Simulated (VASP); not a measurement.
Si4N:

```
CELL_PARAMETERS angstrom
4.09476 0.00000 0.00000
-2.04738 3.54617 0.00000
0.00000 0.00000 4.82300
ATOMIC_POSITIONS crystal
Si 0.66667 0.33333 0.50000
Si 0.33333 0.66667 0.18624
Si 0.33333 0.66667 0.81376
Si 0.00000 0.00000 0.00000
N 0.33333 0.66667 0.50000
```

The cell was generated, and may not be a known phase.

* Program: VASP 6.6.1
* Task: relaxation of cell and atoms
* Functional: PBE
* Potentials or basis: VASP PAW PBE potentials, release 64 (Si, N)
* Cutoff: 600 eV
* k mesh: 5 × 5 × 4
* Occupations: gaussian, width 0.2 eV
* Spin: no spin polarisation

At the start: pressure 41.4 GPa; volume 14.01 Å³/atom.

Where does the relaxation end?

Over 11 steps the energy falls by 1054.1 meV/atom and the volume is 15.29 Å³/atom (+9.1 %); space group P-6m2 (No. 187, to 0.1 Å) before and after.

Step by step:
```csv
step,energy change (eV),largest force (eV/Å),pressure (GPa),volume (Å³)
1,0.0000,5.1077,41.38,70.03
2,-3.2692,0.0910,-13.47,108.76
3,-4.5168,2.1386,-2.10,89.41
4,-4.5317,1.6838,-5.51,93.07
5,-4.5433,1.7987,-4.70,92.13
6,-4.9769,0.4166,-8.04,87.08
7,-4.9847,0.5869,-8.29,86.48
8,-5.2539,0.2255,2.21,74.24
9,-5.2662,0.2960,-0.05,76.06
10,-5.2662,0.3036,-0.29,76.26
11,-5.2703,0.0162,-0.11,76.44
```

Final structure:
```cif
data_structure
_symmetry_space_group_name_H-M 'P 1'
_symmetry_Int_Tables_number 1
_cell_length_a 3.7665
_cell_length_b 3.7665
_cell_length_c 6.2216
_cell_angle_alpha 90.000
_cell_angle_beta 90.000
_cell_angle_gamma 120.000
_cell_volume 76.44
loop_
_atom_site_label
_atom_site_type_symbol
_atom_site_fract_x
_atom_site_fract_y
_atom_site_fract_z
_atom_site_occupancy
Si1 Si 0.66667 0.33333 0.50000 1
Si2 Si 0.33333 0.66667 0.21068 1
Si3 Si 0.33333 0.66667 0.78932 1
Si4 Si 0.00000 0.00000 0.00000 1
N1 N 0.33333 0.66667 0.50000 1
```

Caveat: a cell axis changed by over 15 % at a fixed basis, so the end point is rough; an odd number of electrons without spin polarisation forces a metal; a magnetic or distorted state may lie lower.

Timing: the PBE cell relaxation behind this (5 atoms in its input) needed 4.3 min (wall time) on one MPI rank of Intel Xeon 8481C. Launch command: `mpirun -np 1 vasp_std > vasp.out`. The host was shared with other jobs.
